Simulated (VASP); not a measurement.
A run of VASP 6.6.1:

Contents of INCAR:

```
PREC = Accurate
ENCUT = 600
EDIFF = 1E-6
ISMEAR = 0
SIGMA = 0.01
LREAL = False
LASPH = True
NELM = 120
ALGO = Normal
ISIF = 2
LWAVE = False
LCHARG = True
GGA = PE
LELF = True
LVHAR = True
NBANDS = 16
GGA_COMPAT = False
```

Contents of KPOINTS:

```
regular mesh
0
Gamma
  12 12 6
```

The input POSCAR:

```
BN
1.0
    2.5017255282      0.0000000000      0.0000000000
   -1.2508627641      2.1665574425      0.0000000000
    0.0000000000      0.0000000000      4.1422498000
B N
2 2
Direct
    0.6666666667      0.3333333333      0.0000000000
    0.3333333333      0.6666666667      0.5000000000
    0.6666666667      0.3333333333      0.3750000000
    0.3333333333      0.6666666667      0.8750000000
```

Potentials or basis: VASP PAW PBE potentials, release 64 (B, N).

Run with:

```sh
$ cat potpaw_PBE.64/B/POTCAR potpaw_PBE.64/N/POTCAR > POTCAR
$ mpirun -np 1 vasp_std > vasp.out
```

Hardware: 1 thread of Intel(R) Xeon(R) Processor (Emerald Rapids), with other jobs on the host.

**Question.** How long does it take, and how much memory?

**Answer.** Wall time 22 s on 1 thread of Intel(R) Xeon(R) Processor (Emerald Rapids), on a shared host, peak memory 0.15 GiB. Counts: scf iterations 12, k points 76.
